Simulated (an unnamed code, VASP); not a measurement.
## VO2: VASP beside the unnamed code

```
V O
1.0
     4.58355    0.00000    0.00000
     0.00000    4.58355    0.00000
     0.00000    0.00000    2.83837
V O
2 4
Direct
  0.00000 0.00000 0.00000
  0.50000 0.50000 0.50000
  0.29999 0.29999 0.00000
  0.20001 0.79999 0.50000
  0.70001 0.70001 0.00000
  0.79999 0.20001 0.50000
```

Alike in both runs: functional PBE; k mesh 8 × 8 × 12; occupations gaussian, width 0.1 eV; collinear spin.

The unnamed code relaxed the structure, and its values are those at the end. VASP's run is a single point on that final structure, the one shown.

|  | VASP | unnamed code |
| --- | --- | --- |
| version | VASP 6.6.1 | unnamed code |
| potentials or method | VASP PAW PBE potentials, release 64 (V_sv, O) | scalar-relativistic, plane waves, PAW |
| plane-wave cutoff (eV) | 600 | 420 |
| valence electrons in the cell | 50 | 50 |

The unnamed code gave:

| Item | Value |
| --- | --- |
| gap on the k mesh at the Fermi level (eV) | none |
| pressure (GPa) | 0.0 |
| rms of the force components (eV/Å) | 0.000 |
| net moment per atom (μB) | 0.33 |
| size of the moment on the site where the two differ most (μB) | 0.83 |

Problem. Estimate VASP's values.

Solution. gap on the k mesh at the Fermi level (eV): none; pressure (GPa): 0.6; rms of the force components (eV/Å): 0.014; net moment per atom (μB): 0.33; size of the moment on the site where the two differ most (μB): 1.05.

Site moments also hang on the region over which each program counts them. A gap of «none» marks a metal or a gap that the smearing closes. The functional is the same, so the differences come from potentials, cutoffs and numerics.

Cost of the runs:

|  | VASP | unnamed code |
| --- | --- | --- |
| wall time | not given | 53 s |
| run on | 1 core | 2 threads |
| processor | Intel Xeon Platinum 8259CL (Skylake/Cascade Lake) | Intel Xeon 6975P-C (Granite Rapids) |
| launch command | `mpirun -np 1 vasp_std > vasp.out` | `dft run input.yaml --threads 2 --pin off --max-ram 5120MiB --backend cpu --events-out ev --progress --plain --runs-dir out` |

Each run was timed once on a shared host, so it is rough. The unnamed code's time covers its whole relaxation, of 7 steps. The unnamed code was a development build.
